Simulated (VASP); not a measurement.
# MoSeS (v_hb.b) in VASP: single point with PBEsol+D4

Aim: the single point of MoSeS (v_hb.b) with PBEsol+D4.

Everything below comes from runs of VASP 6.6.1. Logs are shortened: lines on timing, memory, paths and dates and some standing lists are left out, and cuts for length are marked.

**1. The cell of the first run**

The cell holds a slab with vacuum, 3 atoms: a = 3.185 Å, b = 3.185 Å, c = 24.540 Å, α = 90.00°, β = 90.00°, γ = 120.00°.

**2. Single point, PBEsol+D4**

File INCAR:

```
SYSTEM = MoSeS
  ALGO = Normal
  DIPOL = 0.5 0.5 0.621
  EDIFF = 1E-6
  ENCUT = 400
  GGA = PS
  GGA_COMPAT = .FALSE.
  IDIPOL = 3
  ISIF = 2
  ISMEAR = 0
  IVDW = 13
  LASPH = .TRUE.
  LCHARG = .FALSE.
  LDIPOL = .TRUE.
  LREAL = .FALSE.
  LWAVE = .FALSE.
  NBANDS = 20
  NELM = 120
  NELMDL = -8
  PREC = Accurate
  SIGMA = 0.04
```

File KPOINTS:

```
k-points
0
G
  12 12 1
  0 0 0
```

File POSCAR:

```
MoSeS
1.0
    3.1854251896      0.0000000000      0.0000000000
   -1.5927125948      2.7586591361      0.0000000000
    0.0000000000      0.0000000000     24.5400000000
S Mo Se
1 1 1
Direct
    0.3333333333      0.6666666667      0.5563691670
    0.6666666667      0.3333333333      0.6186124474
    0.3333333333      0.6666666667      0.6879017845
```

Potentials or basis: VASP PAW PBE potentials, release 64 (S, Mo_sv, Se).

Launch:

```
cat potpaw_PBE.64/S/POTCAR potpaw_PBE.64/Mo_sv/POTCAR potpaw_PBE.64/Se/POTCAR > POTCAR
mpirun -np 1 vasp_std > vasp.out
```

OUTCAR:

```text
SYSTEM = MoSeS
   EDIFF = 1E-6
   ENCUT = 400
   GGA = PS
   ISIF = 2
   ISMEAR = 0
   IVDW = 13
   LASPH = .TRUE.
   LREAL = .FALSE.
   NELM = 120
   NELMDL = -8
   PREC = Accurate

 ion  position               nearest neighbor table
   1  0.333  0.667  0.556-   2 2.39   2 2.39   2 2.39
   2  0.667  0.333  0.619-   1 2.39   1 2.39   1 2.39   3 2.50   3 2.50   3 2.50
   3  0.333  0.667  0.688-   2 2.50   2 2.50   2 2.50

  LATTYP: Found a hexagonal cell.
 ALAT       =     3.1854251896
 C/A-ratio  =     7.7038381187

  Lattice vectors:

 A1 = (   3.1854251896,   0.0000000000,   0.0000000000)
 A2 = (  -1.5927125948,   2.7586591361,   0.0000000000)
 A3 = (   0.0000000000,   0.0000000000,  24.5400000000)

Analysis of symmetry for initial positions (statically):
=====================================================================
 Subroutine PRICEL returns:
 Original cell was already a primitive cell.

 Routine SETGRP: Setting up the symmetry group for a
 hexagonal supercell.

 Subroutine GETGRP returns: Found  6 space group operations
 (whereof  6 operations were pure point group operations)
 out of a pool of 24 trial point group operations.

The static configuration has the point symmetry C_3v.

Analysis of symmetry for dynamics (positions and initial velocities):
=====================================================================
 Subroutine PRICEL returns:
 Original cell was already a primitive cell.

 Routine SETGRP: Setting up the symmetry group for a
 hexagonal supercell.

 Subroutine GETGRP returns: Found  6 space group operations
 (whereof  6 operations were pure point group operations)
 out of a pool of 24 trial point group operations.

The dynamic configuration has the point symmetry C_3v.

 Subroutine INISYM returns: Found  6 space group operations
 (whereof  6 operations are pure point group operations),
 and found     1 'primitive' translations

----------------------------------------------------------------------------------------

                                     Primitive cell

  volume of cell :     215.6453

  direct lattice vectors                    reciprocal lattice vectors
     3.185425190  0.000000000  0.000000000     0.313929834  0.181247474  0.000000000
    -1.592712595  2.758659136  0.000000000     0.000000000  0.362494948  0.000000000
[... 85 lines left out ...]
   IBRION =     -1    ionic relax: 0-MD 1-quasi-New 2-CG
   NFREE  =      0    steps in history (QN), initial steepest desc. (CG)
   ISIF   =      2    stress and relaxation
   ISYM   =      2    0-nonsym 1-usesym 2-fastsym
   POTIM  = 0.5000    time-step for ionic-motion
   TEBEG  =    0.0;   TEEND  =   0.0 temperature during run
   PSTRESS=    0.0 pullay stress
   NELECT =      26.0000    total number of electrons
   NUPDOWN=      -1.0000    fix difference up-down
   EMIN   =  10.00;   EMAX   =-10.00  energy-range for DOS
   EFERMI =   0.00;   METHOD = LEGACY
   ISMEAR =     0;   SIGMA  =   0.04  broadening in eV -4-tet -1-fermi 0-gaus
   EFERMI_NEDOS =   21; number of points for ismear=-14 and -15
   IALGO  =     38    algorithm
   IMIX   =      4    mixing-type and parameters
     AMIX     =   0.40;   BMIX     =  1.00
     AMIX_MAG =   1.60;   BMIX_MAG =  1.00
  volume/ion in A,a.u.               =      71.88       485.08
  Fermi-wavevector in a.u.,A,eV,Ry     =   0.808759  1.528333  8.899456  0.654092
  Thomas-Fermi vector in A             =   1.917624
   LORBIT       =      0    0 simple, 1 ext, 2 COOP (PROOUT), +10 PAW based schemes
   GGA     = PS    functional components
   LHFCALC =     F    Hartree Fock is set to
   AEXX    =    0.0000 exact exchange contribution
   IVDW    =    13    specifies the selected vdW correction
   LEPSILON=     F    determine dielectric tensor
   LRPA    =     F    only Hartree local field effects (RPA)
 non-spin polarized calculation
 Gauss-broadening in eV      SIGMA  =   0.04
  energy-cutoff  :      400.00
  volume of cell :      215.65
 maximum number of plane-waves:      3940
 NGX is ok and might be reduce to    24
   NGX = 11   NGY = 11   NGZ = 81

 dipolmoment           0.000000      0.000000      0.000017 electrons x Angstroem

 number of electron      26.0000002 magnetization

 dipolmoment           0.000000      0.000000     -0.034343 electrons x Angstroem

 Free energy of the ion-electron system (eV)
  ---------------------------------------------------
  ext. energy  EPLUGINS =         0.00000000
  ---------------------------------------------------
  free energy    TOTEN  =       -22.47653278 eV

  energy without entropy =      -22.47653278  energy(sigma->0) =      -22.47653278

 E-fermi :  -2.3155     XC(G=0):  -3.2560

 val. band max:       -2.4955030045   @ k =   0.3333   0.3333   0.0000
 cond. band min:      -0.7571511264   @ k =   0.1667   0.1667   0.0000
 fundamental gap:      1.7383518781
 Fermi energy:        -2.3154973938

 k-point     1 :       0.0000    0.0000    0.0000
  band No.  band energies     occupation
      1     -63.1372      2.00000
      2     -37.3693      2.00000
      3     -37.1061      2.00000
      4     -37.1061      2.00000
      5     -16.9304      2.00000
      6     -15.5508      2.00000
[... 426 lines left out ...]
     19       4.6922      0.00000
     20       6.9675      0.00000

------------------------ aborting loop because EDIFF is reached ----------------------------------------

 vacuum level on the upper side and lower side of the slab       (xc-potential included)        -0.352         0.337

  DFT-D4 for vdW energy calculation

  Edisp (eV):   -0.54153

  FORCE on cell =-STRESS in cart. coord.  units (eV):
  Direction    XX          YY          ZZ          XY          YZ          ZX
  --------------------------------------------------------------------------------------
  -------------------------------------------------------------------------------------
  Total      -0.02197    -0.02197     0.02279    -0.00000     0.00000     0.00000
  in kB      -0.16319    -0.16319     0.16935    -0.00000     0.00000     0.00000
  external pressure =       -0.05 kB  Pullay stress =        0.00 kB

 VOLUME and BASIS-vectors are now :
 -----------------------------------------------------------------------------
  energy-cutoff  :      400.00
  volume of cell :      215.65
      direct lattice vectors                 reciprocal lattice vectors
     3.185425190  0.000000000  0.000000000     0.313929834  0.181247474  0.000000000
    -1.592712595  2.758659136  0.000000000     0.000000000  0.362494948  0.000000000
     0.000000000  0.000000000 24.540000000     0.000000000  0.000000000  0.040749796

 POSITION                                       TOTAL-FORCE (eV/Angst)
 -----------------------------------------------------------------------------------
     -0.00000      1.83911     13.65330         0.000000     -0.000000     -0.014832
      1.59271      0.91955     15.18075        -0.000000     -0.000000     -0.048597
     -0.00000      1.83911     16.88111         0.000000      0.000000      0.063429
 -----------------------------------------------------------------------------------
    total drift:                               -0.000000      0.000000      0.000290

  FREE ENERGIE OF THE ION-ELECTRON SYSTEM (eV)
  ---------------------------------------------------
  free  energy   TOTEN  =       -23.0180652132 eV

  energy  without entropy=      -23.0180652132  energy(sigma->0) =      -23.01806521

 vacuum level on the upper side and lower side of the slab         2.794         3.502
```

OSZICAR:

```text
N       E                     dE             d eps       ncg     rms          rms(c)
DAV:   1     0.126239454323E+03    0.12624E+03   -0.12092E+04  1064   0.820E+02
DAV:   2    -0.137791241803E+02   -0.14002E+03   -0.13694E+03  1044   0.196E+02
DAV:   3    -0.236253183168E+02   -0.98462E+01   -0.97831E+01  1032   0.475E+01
[... 17 lines left out ...]
DAV:  21    -0.224764702457E+02   -0.17097E-04   -0.26662E-07   736   0.290E-03    0.247E-03
DAV:  22    -0.224765142697E+02   -0.44024E-04   -0.22101E-06   804   0.485E-03    0.220E-03
DAV:  23    -0.224765203019E+02   -0.60321E-05   -0.79670E-08   716   0.119E-03    0.179E-03
DAV:  24    -0.224765319178E+02   -0.11616E-04   -0.42874E-07   680   0.174E-03    0.416E-04
DAV:  25    -0.224765327758E+02   -0.85796E-06   -0.13788E-08   592   0.462E-04
   1 F= -.23018065E+02 E0= -.23018065E+02  d E =-.502506E-12
```

stdout:

```text
POSCAR found type information on POSCAR S MoSe
 POSCAR found :  3 types and       3 ions
 scaLAPACK will be used
 -----------------------------------------------------------------------------
|                                                                             |
|                                                                             |
|     You enforced a specific xc type in the INCAR file but a different       |
|     I HOPE YOU KNOW WHAT YOU ARE DOING!                                     |
|                                                                             |
 -----------------------------------------------------------------------------

 LDA part: xc-table for (Slater+PW92), standard interpolation
 POSCAR, INCAR and KPOINTS ok, starting setup
 FFT: planning ... GRIDC
 FFT: planning ... GRID_SOFT
 FFT: planning ... GRID
 WAVECAR not read
 entering main loop
```

Wall time 2.2 min (1 thread of Intel Xeon 8259CL, shared host); peak memory 0.3 GiB.

What came out:

```
Free energy                : -23.0181 eV
Largest force              : 0.063 eV/Å
Band gap on the k mesh     : 1.74 eV, indirect (least direct gap 1.76 eV)
Dispersion energy per atom : -0.181 eV
```

Forces on the atoms (eV/Å):
```
S    0.000  0.000 -0.015
Mo   0.000  0.000 -0.049
Se   0.000  0.000  0.063
```

Caveat: the PAW data sets were made with another functional, which shifts forces and pressure a little.
